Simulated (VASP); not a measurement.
# Tb (Fm-3m) in VASP: further runs

The runs below take Tb through single point, with r2SCAN.

All numbers are computed with VASP 6.6.1; they aren't measurements. Logs are shortened: lines on timing, memory, paths and dates and some standing lists are left out, and cuts for length are marked.

**1. The cell of the first run**

The structure is cubic, space group Fm-3m (No. 225). Conventional cell: a = 4.950 Å, b = 4.950 Å, c = 4.950 Å, α = 90.00°, β = 90.00°, γ = 90.00°. Within 4.6 Å of Tb (site symmetry m-3m) lie 12 Tb at 3.50 Å.

This isn't the form of Tb at room conditions, which is hcp.

**2. Single point, r2SCAN**

File POSCAR:

```
Tb
1.0
    0.0000000000      2.4750007425      2.4750007425
    2.4750007425      0.0000000000      2.4750007425
    2.4750007425      2.4750007425      0.0000000000
Tb
1
Direct
    0.0000000000      0.0000000000      0.0000000000
```

File INCAR.step1:

```
SYSTEM = Tb
PREC = Accurate
ENCUT = 800
ISMEAR = 0
SIGMA = 0.05
LREAL = .False.
LASPH = .True.
NELM = 200
NBANDS = 16
GGA = PE
ALGO = Normal
EDIFF = 1E-5
LWAVE = .True.
LCHARG = .False.
GGA_COMPAT = .False.
LMAXMIX = 6
```

File INCAR.step2:

```
SYSTEM = Tb
PREC = Accurate
ENCUT = 800
EDIFF = 1E-6
ISMEAR = 0
SIGMA = 0.05
LREAL = .False.
LASPH = .True.
NELM = 200
ALGO = Normal
ISIF = 2
LWAVE = .False.
LCHARG = .False.
METAGGA = R2SCAN
LMIXTAU = .True.
NBANDS = 16
ISTART = 1
GGA_COMPAT = .False.
LMAXMIX = 6
```

File KPOINTS:

```
Automatic mesh
0
Gamma
  4 4 4
  0 0 0
```

Potentials or basis: VASP PAW PBE potentials, release 64 (Tb).

Started as:

```console
> cat potpaw_PBE.64/Tb/POTCAR > POTCAR
> cp INCAR.step1 INCAR
> mpirun -np 1 vasp_std > vasp.out
> cp INCAR.step2 INCAR
> mpirun -np 1 vasp_std > vasp.out
```

OUTCAR:

```text
SYSTEM = Tb
   PREC = Accurate
   ENCUT = 800
   EDIFF = 1E-6
   ISMEAR = 0
   LREAL = .False.
   LASPH = .True.
   NELM = 200
   ISIF = 2
   METAGGA = R2SCAN
   ISTART = 1

 ion  position               nearest neighbor table
   1  0.000  0.000  0.000-

  LATTYP: Found a face centered cubic cell.
 ALAT       =     4.9500014850

  Lattice vectors:

 A1 = (   0.0000000000,   2.4750007425,   2.4750007425)
 A2 = (   2.4750007425,   0.0000000000,   2.4750007425)
 A3 = (   2.4750007425,   2.4750007425,   0.0000000000)

Analysis of symmetry for initial positions (statically):
=====================================================================
 Subroutine PRICEL returns:
 Original cell was already a primitive cell.

 Routine SETGRP: Setting up the symmetry group for a
 face centered cubic supercell.

 Subroutine GETGRP returns: Found 48 space group operations
 (whereof 48 operations were pure point group operations)
 out of a pool of 48 trial point group operations.

The static configuration has the point symmetry O_h .

Analysis of symmetry for dynamics (positions and initial velocities):
=====================================================================
 Subroutine PRICEL returns:
 Original cell was already a primitive cell.

 Routine SETGRP: Setting up the symmetry group for a
 face centered cubic supercell.

 Subroutine GETGRP returns: Found 48 space group operations
 (whereof 48 operations were pure point group operations)
 out of a pool of 48 trial point group operations.

The dynamic configuration has the point symmetry O_h .

 Subroutine INISYM returns: Found 48 space group operations
 (whereof 48 operations are pure point group operations),
 and found     1 'primitive' translations

----------------------------------------------------------------------------------------

                                     Primitive cell

  volume of cell :      30.3219

  direct lattice vectors                    reciprocal lattice vectors
     0.000000000  2.475000742  2.475000742    -0.202020141  0.202020141  0.202020141
     2.475000742  0.000000000  2.475000742     0.202020141 -0.202020141  0.202020141
     2.475000742  2.475000742  0.000000000     0.202020141  0.202020141 -0.202020141

  length of vectors
     3.500179617  3.500179617  3.500179617     0.349909149  0.349909149  0.349909149

  position of ions in fractional coordinates (direct lattice)
     0.000000000  0.000000000  0.000000000

  ion indices of the primitive-cell ions
   primitive index   ion index
                 1           1

----------------------------------------------------------------------------------------

 KPOINTS: Automatic mesh

Automatic generation of k-mesh.
 Grid dimensions read from file:
 generate k-points for:    4    4    4

 Generating k-lattice:

  Cartesian coordinates                     Fractional coordinates (reciprocal lattice)
    -0.050505035  0.050505035  0.050505035     0.250000000  0.000000000  0.000000000
     0.050505035 -0.050505035  0.050505035     0.000000000  0.250000000  0.000000000
     0.050505035  0.050505035 -0.050505035     0.000000000  0.000000000  0.250000000

  Length of vectors
     0.087477287  0.087477287  0.087477287

  Shift w.r.t. Gamma in fractional coordinates (k-lattice)
     0.000000000  0.000000000  0.000000000

 Subroutine IBZKPT returns following result:
 ===========================================

 Found      8 irreducible k-points:

 Following reciprocal coordinates:
            Coordinates               Weight
  0.000000  0.000000  0.000000      1.000000
  0.250000  0.000000  0.000000      8.000000
  0.500000  0.000000  0.000000      4.000000
  0.250000  0.250000  0.000000      6.000000
  0.500000  0.250000  0.000000     24.000000
 -0.250000  0.250000  0.000000     12.000000
  0.500000  0.500000  0.000000      3.000000
 -0.250000  0.500000  0.250000      6.000000
   k-points           NKPTS =      8   k-points in BZ     NKDIM =      8   number of bands    NBANDS=     16
   number of dos      NEDOS =    301   number of ions     NIONS =      1
   total plane-waves  NPLWV =  32768
   dimension x,y,z NGX =    32 NGY =   32 NGZ =   32
   dimension x,y,z NGXF=    64 NGYF=   64 NGZF=   64
   ions per type =               1
   NGX,Y,Z   is equivalent  to a cutoff of  15.20, 15.20, 15.20 a.u.
   NGXF,Y,Z  is equivalent  to a cutoff of  30.40, 30.40, 30.40 a.u.
 SYSTEM =  Tb
   PREC   = accura    normal or accurate (medium, high low for compatibility)
   ISTART =      1    job   : 0-new  1-cont  2-samecut
   ICHARG =      0    charge: 1-file 2-atom 10-const
   ISPIN  =      1    spin polarized calculation?
   LNONCOLLINEAR =      F non collinear calculations
   LSORBIT =      F    spin-orbit coupling
   LASPH  =      T    aspherical Exc in radial PAW
   ENCUT  =  800.0 eV  58.80 Ry    7.67 a.u.   8.07  8.07  8.07*2*pi/ulx,y,z
   NELM   =    200;   NELMIN=  2; NELMDL=  0     # of ELM steps
   EDIFF  = 0.1E-05   stopping-criterion for ELM
   LREAL  =      F    real-space projection
   EDIFFG = 0.1E-04   stopping-criterion for IOM
   NSW    =      0    number of steps for IOM
   IBRION =     -1    ionic relax: 0-MD 1-quasi-New 2-CG
   NFREE  =      0    steps in history (QN), initial steepest desc. (CG)
   ISIF   =      2    stress and relaxation
   ISYM   =      2    0-nonsym 1-usesym 2-fastsym
   POTIM  = 0.5000    time-step for ionic-motion
   TEBEG  =    0.0;   TEEND  =   0.0 temperature during run
   PSTRESS=    0.0 pullay stress
   NELECT =      19.0000    total number of electrons
   NUPDOWN=      -1.0000    fix difference up-down
   EMIN   =  10.00;   EMAX   =-10.00  energy-range for DOS
   EFERMI =   0.00;   METHOD = LEGACY
   ISMEAR =     0;   SIGMA  =   0.05  broadening in eV -4-tet -1-fermi 0-gaus
   EFERMI_NEDOS =   21; number of points for ismear=-14 and -15
   IALGO  =     38    algorithm
   IMIX   =      4    mixing-type and parameters
     AMIX     =   0.40;   BMIX     =  1.00
     AMIX_MAG =   1.60;   BMIX_MAG =  1.00
  volume/ion in A,a.u.               =      30.32       204.62
  Fermi-wavevector in a.u.,A,eV,Ry     =   1.400901  2.647319 26.701745  1.962523
  Thomas-Fermi vector in A             =   2.523815
   LORBIT       =      0    0 simple, 1 ext, 2 COOP (PROOUT), +10 PAW based schemes
   METAGGA = R2SCAN    functional components
   LHFCALC =     F    Hartree Fock is set to
   AEXX    =    0.0000 exact exchange contribution
   IVDW    =     0    specifies the selected vdW correction
   LEPSILON=     F    determine dielectric tensor
   LRPA    =     F    only Hartree local field effects (RPA)
 non-spin polarized calculation
 Gauss-broadening in eV      SIGMA  =   0.05
  energy-cutoff  :      800.00
  volume of cell :       30.32
 maximum number of plane-waves:      1588
   NGX = 17   NGY = 17   NGZ = 17

 number of electron      18.9999999 magnetization

 Free energy of the ion-electron system (eV)
  ---------------------------------------------------
  ext. energy  EPLUGINS =         0.00000000
  ---------------------------------------------------
  free energy    TOTEN  =       -32.07499299 eV

  energy without entropy =      -32.05432212  energy(sigma->0) =      -32.06465756

 E-fermi :   3.0435     XC(G=0): -11.0159

 val. band max:        3.0237055328   @ k =   0.5000   0.5000   0.0000
 cond. band min:       3.0445791217   @ k =   0.2500   0.0000   0.0000
 fundamental gap:      0.0208735889
 Fermi energy:         3.0434565667

 k-point     1 :       0.0000    0.0000    0.0000
  band No.  band energies     occupation
      1     -42.3563      2.00000
      2     -18.4676      2.00000
      3     -18.4671      2.00000
      4     -18.4671      2.00000
      5      -1.8250      2.00000
      6       1.9298      2.00000
[... 8 lines left out ...]
     15       5.7778      0.00000
     16       8.4412      0.00000

 k-point     2 :       0.2500    0.0000    0.0000
  band No.  band energies     occupation
      1     -42.3081      2.00000
      2     -18.9859      2.00000
      3     -18.5298      2.00000
      4     -18.5295      2.00000
      5      -0.1577      2.00000
      6       1.8204      2.00000
[... 8 lines left out ...]
     15       6.0956      0.00000
     16       8.4115      0.00000

 k-point     3 :       0.5000    0.0000    0.0000
  band No.  band energies     occupation
      1     -42.2593      2.00000
      2     -19.4595      2.00000
      3     -18.5911      2.00000
      4     -18.5908      2.00000
      5       1.1842      2.00000
      6       1.7444      2.00000
[... 8 lines left out ...]
     15       5.4691      0.00000
     16      10.4372      0.00000

 k-point     4 :       0.2500    0.2500    0.0000
  band No.  band energies     occupation
      1     -42.2922      2.00000
      2     -18.9632      2.00000
      3     -18.6426      2.00000
      4     -18.6426      2.00000
      5       0.3400      2.00000
      6       1.8317      2.00000
[... 8 lines left out ...]
     15       7.3896      0.00000
     16       7.3896      0.00000

 k-point     5 :       0.5000    0.2500    0.0000
  band No.  band energies     occupation
      1     -42.2436      2.00000
      2     -19.2873      2.00000
      3     -18.8568      2.00000
      4     -18.7033      2.00000
      5       1.6578      2.00000
      6       1.7493      2.00000
[... 8 lines left out ...]
     15       7.2229      0.00000
     16      10.6240      0.00000

 k-point     6 :      -0.2500    0.2500    0.0000
  band No.  band energies     occupation
      1     -42.2597      2.00000
      2     -19.1857      2.00000
      3     -18.8812      2.00000
      4     -18.5920      2.00000
      5       1.6115      2.00000
      6       1.7822      2.00000
[... 8 lines left out ...]
     15       6.7607      0.00000
     16       8.1121      0.00000

 k-point     7 :       0.5000    0.5000    0.0000
  band No.  band energies     occupation
      1     -42.2278      2.00000
      2     -19.3876      2.00000
      3     -18.8129      2.00000
      4     -18.8129      2.00000
      5       1.1728      2.00000
      6       1.7479      2.00000
[... 8 lines left out ...]
     15      10.4651      0.00000
     16      11.0506      0.00000

 k-point     8 :      -0.2500    0.5000    0.2500
  band No.  band energies     occupation
      1     -42.2275      2.00000
      2     -19.1090      2.00000
      3     -19.1085      2.00000
      4     -18.8322      2.00000
      5       1.7032      2.00000
      6       1.7485      2.00000
[... 8 lines left out ...]
     15       6.8772      0.00000
     16      11.0635      0.00000

------------------------ aborting loop because EDIFF is reached ----------------------------------------

  FORCE on cell =-STRESS in cart. coord.  units (eV):
  Direction    XX          YY          ZZ          XY          YZ          ZX
  --------------------------------------------------------------------------------------
  -------------------------------------------------------------------------------------
  Total        0.4762016      0.4762016      0.4762016     -0.0000000     -0.0000000      0.0000000
  in kB       25.1620147     25.1620147     25.1620147     -0.0000000     -0.0000000      0.0000000
  external PRESSURE =      25.1620147 kB  Pullay stress =       0.0000000 kB

 VOLUME and BASIS-vectors are now :
 -----------------------------------------------------------------------------
  energy-cutoff  :      800.00
  volume of cell :       30.32
      direct lattice vectors                 reciprocal lattice vectors
     0.000000000  2.475000742  2.475000742    -0.202020141  0.202020141  0.202020141
     2.475000742  0.000000000  2.475000742     0.202020141 -0.202020141  0.202020141
     2.475000742  2.475000742  0.000000000     0.202020141  0.202020141 -0.202020141

 POSITION                                       TOTAL-FORCE (eV/Angst)
 -----------------------------------------------------------------------------------
      0.00000      0.00000      0.00000        -0.000000      0.000000     -0.000000
 -----------------------------------------------------------------------------------
    total drift:                                0.000000      0.000000      0.000000

  FREE ENERGIE OF THE ION-ELECTRON SYSTEM (eV)
  ---------------------------------------------------
  free  energy   TOTEN  =       -32.0749929947 eV

  energy  without entropy=      -32.0543221192  energy(sigma->0) =      -32.06465756
```

Run time: 44 s. Hardware: 1 thread of Intel Xeon (Emerald Rapids), shared host; peak memory 0.2 GiB.

What came out:

| Item | Value |
| --- | --- |
| Free energy | -32.0750 eV |
| Pressure | 2.5 GPa |
| Band gap on the k mesh | zero (an odd number of electrons rules out a gap without spin polarisation) |

Caveat: the k points lie up to 0.55 Å⁻¹ apart, too coarse for converged energies and pressures of a metal; the PAW data sets were made with another functional, which shifts forces and pressure a little; spin-orbit coupling is left out, which moves the levels of the heavy elements; semilocal functionals describe open f shells poorly, which spoils levels, moments and volumes.

**3. Single point, r2SCAN**

File POSCAR:

```
Tb
1.0
    0.0000000000      2.4750022275      2.4750022275
    2.4750022275      0.0000000000      2.4750022275
    2.4750022275      2.4750022275      0.0000000000
Tb
1
Direct
    0.0000000000      0.0000000000      0.0000000000
```

File INCAR.step1:

```
ALGO     = Normal         # electronic algorithm
EDIFF    = 1E-5           # SCF threshold, eV
ENCUT    = 800            # plane-wave cutoff, eV
GGA      = PE             # functional
GGA_COMPAT= F            
ISMEAR   = 0              # smearing method
LASPH    = T              # aspherical terms in the spheres
LCHARG   = F              # write CHGCAR
LMAXMIX  = 6              # l up to which the mixer works
LREAL    = F              # projectors in reciprocal space
LWAVE    = T              # write WAVECAR
NBANDS   = 16             # bands
NELM     = 200            # most SCF steps
PREC     = Accurate       # precision mode
SIGMA    = 0.05           # smearing width, eV
```

File INCAR.step2:

```
ALGO     = Normal         # electronic algorithm
EDIFF    = 1E-6           # SCF threshold, eV
ENCUT    = 800            # plane-wave cutoff, eV
GGA_COMPAT= F            
ISIF     = 2              # what is computed and relaxed
ISMEAR   = 0              # smearing method
ISTART   = 1            
LASPH    = T              # aspherical terms in the spheres
LCHARG   = F              # write CHGCAR
LMAXMIX  = 6              # l up to which the mixer works
LMIXTAU  = T            
LREAL    = F              # projectors in reciprocal space
LWAVE    = F              # write WAVECAR
METAGGA  = R2SCAN         # meta-GGA
NBANDS   = 16             # bands
NELM     = 200            # most SCF steps
PREC     = Accurate       # precision mode
SIGMA    = 0.05           # smearing width, eV
```

File KPOINTS:

```
k-points
0
Gamma
  4 4 4
```

Potentials or basis: VASP PAW PBE potentials, release 64 (Tb).

Started as:

```console
> cat potpaw_PBE.64/Tb/POTCAR > POTCAR
> cp INCAR.step1 INCAR
> mpirun -np 1 vasp_std > vasp.out
> cp INCAR.step2 INCAR
> mpirun -np 1 vasp_std > vasp.out
```

It took 47 s on 1 thread of Intel Xeon 8481C, shared host; peak memory 0.2 GiB.

Results (log left out):

```
Free energy            : -32.0750 eV
Pressure               : 2.5 GPa
Band gap on the k mesh : zero (an odd number of electrons rules out a gap without spin polarisation)
```

Levels at points of the mesh, in eV from the Fermi level:
| k point | band 5 | band 6 | band 7 | band 8 | band 9 | band 10 | band 11 | band 12 | band 13 | band 14 |
| --- | --- | --- | --- | --- | --- | --- | --- | --- | --- | --- |
| (0.00, 0.00, 0.00) | -4.87 | -1.11 | -1.11 | -1.11 | -0.07 | -0.07 | -0.07 | 0.38 | 2.73 | 2.73 |
| (0.50, 0.00, 0.00) | -1.86 | -1.30 | -1.30 | -1.11 | -0.21 | 0.11 | 0.11 | 0.62 | 1.82 | 2.43 |
| (0.50, 0.50, 0.00) | -1.87 | -1.30 | -1.28 | -1.28 | -0.71 | -0.02 | 0.09 | 0.09 | 0.79 | 3.66 |

Caveat: the k points lie up to 0.55 Å⁻¹ apart, too coarse for converged energies and pressures of a metal; the PAW data sets were made with another functional, which shifts forces and pressure a little; spin-orbit coupling is left out, which moves the levels of the heavy elements; semilocal functionals describe open f shells poorly, which spoils levels, moments and volumes.

The gap in the log of VASP goes by the Fermi energy; the results here count the filled bands.